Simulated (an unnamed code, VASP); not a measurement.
**One calculation of NiO, two programs**

```
O Ni
1.0
     4.17710    2.08855    2.08855
     2.08855    4.17710    2.08855
     2.08855    2.08855    4.17710
O Ni
2 2
Direct
  0.25000 0.25000 0.25000
  0.75000 0.75000 0.75000
  0.00000 0.00000 0.00000
  0.50000 0.50000 0.50000
```

Alike in both runs: task single point; functional PBE; k mesh 8 × 8 × 8; occupations fermi-dirac, width 0.03 eV; collinear spin; Hubbard terms Ni d U = 6.6 eV.

|  | VASP | unnamed code |
| --- | --- | --- |
| version | VASP 6.6.1 | unnamed code |
| potentials or method | VASP PAW PBE potentials, release 64 (O, Ni_sv_GW) | PAW, plane waves, scalar-relativistic |
| plane-wave cutoff (eV) | 700 | 420 |
| valence electrons in the cell | 48 | 48 |

VASP gave:

| Item | Value |
| --- | --- |
| pressure (GPa) | 10.9 |
| net moment per atom (μB) | 1.00 |
| size of the moment on the site where the two differ most (μB) | 1.80 |

Task: What did the unnamed code give for the same quantities?

Result: Pressure (GPa): 13.8; net moment per atom (μB): 1.00; size of the moment on the site where the two differ most (μB): 1.73.

Site moments also hang on the region over which each program counts them. The programs project onto different local orbitals, so the same U acts differently, and such runs can settle in different states. The unnamed code's warnings: no starting moments.

Time and hardware:

|  | VASP | unnamed code |
| --- | --- | --- |
| wall time | not given | 6.9 s |
| run on | 1 core | 2 threads |
| processor | AMD EPYC 7R43 (Zen 3) | Arm Neoverse V1 |
| launch command | `mpirun -np 1 vasp_std > vasp.out` | `dft run input.yaml --threads 2 --pin off --max-ram 5120MiB --backend cpu --events-out ev --progress --plain --runs-dir out` |

Each time is that of a single run on a host shared with other jobs, which can slow it. A run may also have computed things that aren't shown. The unnamed code was a development build. These times show the scale of the cost.
